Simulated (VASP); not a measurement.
# Mo4P15 (P1) in VASP: single point with PBE

Aim: the single point of Mo4P15 with PBE.

Program: VASP 6.6.1. These are calculated values, not measurements. Logs are shortened: lines on timing, memory, paths and dates and some standing lists are left out, and cuts for length are marked.

## (1) The cell of the first run

The typed cell holds 19 atoms: a = 6.164 Å, b = 6.406 Å, c = 9.030 Å, α = 76.21°, β = 71.46°, γ = 78.99°.

## (2) Single point, PBE (atoms taken out, then relaxed in part)

INCAR reads:

```
SYSTEM = Mo4P15
PREC = Accurate ; ENCUT = 500
EDIFF = 1E-6 ; ISMEAR = 0
SIGMA = 0.1 ; LREAL = .False.
LASPH = .True. ; NELM = 120
ALGO = Normal ; ISIF = 2
LWAVE = .False. ; LCHARG = .False.
GGA = PE ; ISYM = 0
NBANDS = 80 ; GGA_COMPAT = .False.
```

KPOINTS reads:

```
Automatic mesh
0
Gamma
  4 4 3
  0 0 0
```

POSCAR reads:

```
Mo4P15
1.0
    2.6385552091     -5.5702521463     -0.0919500658
    3.2672717867      0.1023556601      5.5086622890
   -4.7095479916     -5.4970572746      5.3989180980
Mo P
4 15
Direct
    0.7832992255      0.1580615238      0.0940929093
    0.2609805633      0.6743869250      0.6070364403
    0.2191880516      0.8431366386      0.9031054622
    0.7293250798      0.3157736881      0.3959382992
    0.6595386212      0.5249523353      0.1561015081
    0.1565417705      0.0387340631      0.6555349404
    0.8124053883      0.8153057378      0.0031210807
    0.3200722014      0.3316194741      0.5046204350
    0.3444496407      0.4743566891      0.8456804954
    0.8241387490      0.9583219521      0.3524807486
    0.1900305900      0.1839316873      0.9971820293
    0.7118702708      0.3435791752      0.8430512833
    0.2007422436      0.8493090725      0.3485356027
    0.8753080595      0.6270760134      0.6690611532
    0.3692349415      0.1323269949      0.1857063846
    0.2935569029      0.6567544097      0.1578150289
    0.7899637704      0.1510463896      0.6544757544
    0.1271284836      0.3773104981      0.3217216015
    0.6364636604      0.8607777194      0.8110521812
```

Potentials or basis: VASP PAW PBE potentials, release 64 (Mo_sv, P).

Command:

```bash
$ cat potpaw_PBE.64/Mo_sv/POTCAR potpaw_PBE.64/P/POTCAR > POTCAR
$ mpirun -np 1 vasp_std > vasp.out
```

OUTCAR:

```text
SYSTEM = Mo4P15
   PREC = Accurate
   ENCUT = 500
   EDIFF = 1E-6
   ISMEAR = 0
   LREAL = .False.
   LASPH = .True.
   NELM = 120
   ISIF = 2
   GGA = PE
   ISYM = 0

 ion  position               nearest neighbor table
   1  0.783  0.158  0.094-  11 2.40  12 2.43  10 2.44  15 2.45   5 2.47   7 2.48   4 3.03   3 3.30

   2  0.261  0.674  0.607-  14 2.32   9 2.38   6 2.41  13 2.45   8 2.50   3 3.04
   3  0.219  0.843  0.903-   6 2.40   7 2.41  19 2.45   9 2.47  16 2.47  11 2.48   2 3.04   1 3.30

   4  0.729  0.316  0.396-  10 2.35   5 2.38   8 2.39  18 2.41  17 2.44   1 3.03
   5  0.660  0.525  0.156-   7 2.21  16 2.25   4 2.38   1 2.47
   6  0.157  0.039  0.656-  17 2.24   8 2.24   3 2.40   2 2.41
   7  0.812  0.815  0.003-   5 2.21  19 2.26   3 2.41   1 2.48
   8  0.320  0.332  0.505-   6 2.24  18 2.26   4 2.39   2 2.50
   9  0.344  0.474  0.846-  11 2.21  12 2.25   2 2.38   3 2.47
  10  0.824  0.958  0.352-  13 2.28   4 2.35   1 2.44
  11  0.190  0.184  0.997-   9 2.21  15 2.24   1 2.40   3 2.48
  12  0.712  0.344  0.843-  17 2.21   9 2.25  14 2.26   1 2.43
  13  0.201  0.849  0.349-  16 2.22  15 2.24  10 2.28   2 2.45
  14  0.875  0.627  0.669-  19 2.22  12 2.26   2 2.32
  15  0.369  0.132  0.186-  13 2.24  11 2.24  18 2.25   1 2.45
  16  0.294  0.657  0.158-  18 2.22  13 2.22   5 2.25   3 2.47
  17  0.790  0.151  0.654-  12 2.21  19 2.22   6 2.24   4 2.44
  18  0.127  0.377  0.322-  16 2.22  15 2.25   8 2.26   4 2.41
  19  0.636  0.861  0.811-  17 2.22  14 2.22   7 2.26   3 2.45

IMPORTANT INFORMATION: All symmetrisations will be switched off!
NOSYMM: (Re-)initialisation of all symmetry stuff for point group C_1.

----------------------------------------------------------------------------------------

                                     Primitive cell

  volume of cell :     325.7330

  direct lattice vectors                    reciprocal lattice vectors
     2.638555209 -5.570252146 -0.091950066     0.094660482 -0.133799902 -0.053658462
     3.267271787  0.102355660  5.508662289     0.093876859  0.042403750  0.125064578
    -4.709547992 -5.497057275  5.398918098    -0.094172919 -0.045544467  0.056701652

  length of vectors
     6.164262923  6.405536810  9.030271181     0.172459419  0.162024971  0.118987035

  position of ions in fractional coordinates (direct lattice)
     0.783299226  0.158061524  0.094092909
     0.260980563  0.674386925  0.607036440
     0.219188052  0.843136639  0.903105462
     0.729325080  0.315773688  0.395938299
     0.659538621  0.524952335  0.156101508
     0.156541770  0.038734063  0.655534940
[... 11 lines left out ...]
     0.127128484  0.377310498  0.321721602
     0.636463660  0.860777719  0.811052181

  ion indices of the primitive-cell ions
   primitive index   ion index
                 1           1
                 2           2
                 3           3
                 4           4
                 5           5
                 6           6
[... 11 lines left out ...]
                18          18
                19          19

----------------------------------------------------------------------------------------

 KPOINTS: Automatic mesh

Automatic generation of k-mesh.
 Grid dimensions read from file:
 generate k-points for:    4    4    3

 Generating k-lattice:

  Cartesian coordinates                     Fractional coordinates (reciprocal lattice)
     0.023665121 -0.033449976 -0.013414615     0.250000000  0.000000000  0.000000000
     0.023469215  0.010600937  0.031266144     0.000000000  0.250000000 -0.000000000
    -0.031390973 -0.015181489  0.018900551    -0.000000000  0.000000000  0.333333333

  Length of vectors
     0.043114855  0.040506243  0.039662345

  Shift w.r.t. Gamma in fractional coordinates (k-lattice)
     0.000000000  0.000000000  0.000000000

 Subroutine IBZKPT returns following result:
 ===========================================

 Found     26 irreducible k-points:

 Following reciprocal coordinates:
            Coordinates               Weight
  0.000000  0.000000  0.000000      1.000000
  0.250000  0.000000 -0.000000      2.000000
  0.500000  0.000000 -0.000000      1.000000
  0.000000  0.250000 -0.000000      2.000000
  0.250000  0.250000 -0.000000      2.000000
  0.500000  0.250000 -0.000000      2.000000
[... 16 lines left out ...]
  0.000000 -0.250000  0.333333      2.000000
  0.250000 -0.250000  0.333333      2.000000
 [... further k-points ...]
   k-points           NKPTS =     26   k-points in BZ     NKDIM =     26   number of bands    NBANDS=     80
   number of dos      NEDOS =    301   number of ions     NIONS =     19
   total plane-waves  NPLWV = 161280
   dimension x,y,z NGX =    48 NGY =   48 NGZ =   70
   dimension x,y,z NGXF=    96 NGYF=   96 NGZF=  140
   ions per type =               4  15
   NGX,Y,Z   is equivalent  to a cutoff of  12.95, 12.46, 12.89 a.u.
   NGXF,Y,Z  is equivalent  to a cutoff of  25.89, 24.92, 25.77 a.u.
 SYSTEM =  Mo4P15
   PREC   = accura    normal or accurate (medium, high low for compatibility)
   ISTART =      0    job   : 0-new  1-cont  2-samecut
   ICHARG =      2    charge: 1-file 2-atom 10-const
   ISPIN  =      1    spin polarized calculation?
   LNONCOLLINEAR =      F non collinear calculations
   LSORBIT =      F    spin-orbit coupling
   LASPH  =      T    aspherical Exc in radial PAW
   ENCUT  =  500.0 eV  36.75 Ry    6.06 a.u.  11.24 11.68 16.46*2*pi/ulx,y,z
   NELM   =    120;   NELMIN=  2; NELMDL= -5     # of ELM steps
   EDIFF  = 0.1E-05   stopping-criterion for ELM
   LREAL  =      F    real-space projection
   EDIFFG = 0.1E-04   stopping-criterion for IOM
   NSW    =      0    number of steps for IOM
   IBRION =     -1    ionic relax: 0-MD 1-quasi-New 2-CG
   NFREE  =      0    steps in history (QN), initial steepest desc. (CG)
   ISIF   =      2    stress and relaxation
   ISYM   =      0    0-nonsym 1-usesym 2-fastsym
   POTIM  = 0.5000    time-step for ionic-motion
   TEBEG  =    0.0;   TEEND  =   0.0 temperature during run
   PSTRESS=    0.0 pullay stress
   NELECT =     131.0000    total number of electrons
   NUPDOWN=      -1.0000    fix difference up-down
   EMIN   =  10.00;   EMAX   =-10.00  energy-range for DOS
   EFERMI =   0.00;   METHOD = LEGACY
   ISMEAR =     0;   SIGMA  =   0.10  broadening in eV -4-tet -1-fermi 0-gaus
   EFERMI_NEDOS =   21; number of points for ismear=-14 and -15
   IALGO  =     38    algorithm
   IMIX   =      4    mixing-type and parameters
     AMIX     =   0.40;   BMIX     =  1.00
     AMIX_MAG =   1.60;   BMIX_MAG =  1.00
  volume/ion in A,a.u.               =      17.14       115.69
  Fermi-wavevector in a.u.,A,eV,Ry     =   1.208402  2.283548 19.867701  1.460235
  Thomas-Fermi vector in A             =   2.344011
   LORBIT       =      0    0 simple, 1 ext, 2 COOP (PROOUT), +10 PAW based schemes
   GGA     = PE    functional components
   LHFCALC =     F    Hartree Fock is set to
   AEXX    =    0.0000 exact exchange contribution
   IVDW    =     0    specifies the selected vdW correction
   LEPSILON=     F    determine dielectric tensor
   LRPA    =     F    only Hartree local field effects (RPA)
 non-spin polarized calculation
 Gauss-broadening in eV      SIGMA  =   0.10
  energy-cutoff  :      500.00
  volume of cell :      325.73
 maximum number of plane-waves:      8298
 NGX is ok and might be reduce to    48

 number of electron     130.9999998 magnetization

 Free energy of the ion-electron system (eV)
  ---------------------------------------------------
  ext. energy  EPLUGINS =         0.00000000
  ---------------------------------------------------
  free energy    TOTEN  =      -128.77368793 eV

  energy without entropy =     -128.74192838  energy(sigma->0) =     -128.75780816

 E-fermi :   8.0854     XC(G=0): -10.8225

 val. band max:        8.0828213903   @ k =   0.0000   0.2500   0.3333
 cond. band min:       8.0966374191   @ k =   0.2500   0.0000   0.3333
 fundamental gap:      0.0138160288
 Fermi energy:         8.0854344080

 k-point     1 :       0.0000    0.0000    0.0000
  band No.  band energies     occupation
      1     -52.5923      2.00000
      2     -52.5450      2.00000
      3     -52.4892      2.00000
      4     -52.4294      2.00000
      5     -26.9294      2.00000
      6     -26.8509      2.00000
[... 69 lines left out ...]
     76      10.4896      0.00000
     77      10.6535      0.00000

 k-point     2 :       0.2500    0.0000   -0.0000
  band No.  band energies     occupation
      1     -52.5923      2.00000
      2     -52.5450      2.00000
      3     -52.4892      2.00000
      4     -52.4294      2.00000
      5     -26.9292      2.00000
      6     -26.8515      2.00000
[... 69 lines left out ...]
     76      10.3789      0.00000
     77      10.6176      0.00000
[... 1678 lines left out ...]
     76      10.4241      0.00000
     77      10.6625      0.00000

 k-point    24 :       0.2500   -0.2500    0.3333
  band No.  band energies     occupation
      1     -52.5923      2.00000
      2     -52.5450      2.00000
      3     -52.4892      2.00000
      4     -52.4294      2.00000
      5     -26.9293      2.00000
      6     -26.8512      2.00000
[... 69 lines left out ...]
     76      10.4077      0.00000
     77      10.6061      0.00000

 [... further k-points ...]

 [bands above 77 left out]

------------------------ aborting loop because EDIFF is reached ----------------------------------------

  FORCE on cell =-STRESS in cart. coord.  units (eV):
  Direction    XX          YY          ZZ          XY          YZ          ZX
  --------------------------------------------------------------------------------------
  -------------------------------------------------------------------------------------
  Total       -0.5362169     -0.3540425     -0.1614059      0.1058024      0.0249809     -0.0400717
  in kB       -2.6374808     -1.7414230     -0.7939045      0.5204083      0.1228731     -0.1971001
  external PRESSURE =      -1.7242695 kB  Pullay stress =       0.0000000 kB

 VOLUME and BASIS-vectors are now :
 -----------------------------------------------------------------------------
  energy-cutoff  :      500.00
  volume of cell :      325.73
      direct lattice vectors                 reciprocal lattice vectors
     2.638555209 -5.570252146 -0.091950066     0.094660482 -0.133799902 -0.053658462
     3.267271787  0.102355660  5.508662289     0.093876859  0.042403750  0.125064578
    -4.709547992 -5.497057275  5.398918098    -0.094172919 -0.045544467  0.056701652

 POSITION                                       TOTAL-FORCE (eV/Angst)
 -----------------------------------------------------------------------------------
      2.14007     -4.86423      1.30668         0.009271     -0.022426     -0.001571
      0.03315     -4.72161      6.96831        -0.016317     -0.006828     -0.020895
     -0.92012     -6.09906      9.50019         0.005521      0.030658      0.007480
      1.09139     -6.20670      3.81007        -0.008681      0.014132     -0.012468
      2.72022     -4.47816      3.67392         0.031173      0.038618      0.028328
     -2.54767     -4.47153      3.73816         0.023259      0.026759      0.041696
[... 11 lines left out ...]
      0.05305     -2.43804      3.80374         0.056162     -0.046174     -0.010997
      0.67205     -7.91556      9.06202         0.043486     -0.031348     -0.000260
 -----------------------------------------------------------------------------------
    total drift:                                0.000043     -0.000012      0.000266

  FREE ENERGIE OF THE ION-ELECTRON SYSTEM (eV)
  ---------------------------------------------------
  free  energy   TOTEN  =      -128.7736879335 eV

  energy  without entropy=     -128.7419283796  energy(sigma->0) =     -128.75780816
```

It took 27 min on 1 thread of Oxide Virtual Turin-like, shared host; peak memory 0.64 GiB.

Results:

```
Free energy            : -128.7737 eV
Pressure               : -0.2 GPa
Largest force          : 0.093 eV/Å
Band gap on the k mesh : zero (an odd number of electrons rules out a gap without spin polarisation)
```

Forces on the atoms (eV/Å):
```
Mo   0.009 -0.022 -0.002
Mo  -0.016 -0.007 -0.021
Mo   0.006  0.031  0.007
Mo  -0.009  0.014 -0.012
P    0.031  0.039  0.028
P    0.023  0.027  0.042
P   -0.033  0.020 -0.028
P   -0.040  0.031 -0.023
P   -0.039 -0.038 -0.037
P    0.000 -0.029 -0.002
P    0.032 -0.029  0.037
P    0.048  0.070 -0.037
P    0.064  0.037 -0.020
P   -0.045 -0.011  0.034
P   -0.052  0.047  0.003
P   -0.056 -0.048  0.018
P   -0.022 -0.054  0.021
P    0.056 -0.046 -0.011
P    0.043 -0.031  0.000
```

Levels at points of the mesh, in eV from the Fermi level:
```csv
k point,band 63,band 64,band 65,band 66,band 67,band 68,band 69,band 70
"(0.00, 0.00, 0.00)",-0.50,-0.34,-0.01,0.05,0.61,0.85,0.94,1.11
"(0.50, 0.00, 0.00)",-0.69,-0.49,-0.38,-0.17,0.21,0.59,0.95,1.08
"(0.00, 0.50, 0.00)",-0.59,-0.55,-0.23,0.26,0.38,1.07,1.45,1.49
"(0.50, 0.50, 0.00)",-0.96,-0.62,-0.52,-0.23,0.11,1.11,1.20,1.75
```

Caveat: the cell differs from its parent crystal (atoms taken out, then relaxed in part); an odd number of electrons without spin polarisation forces a metal; a magnetic or distorted state may lie lower.
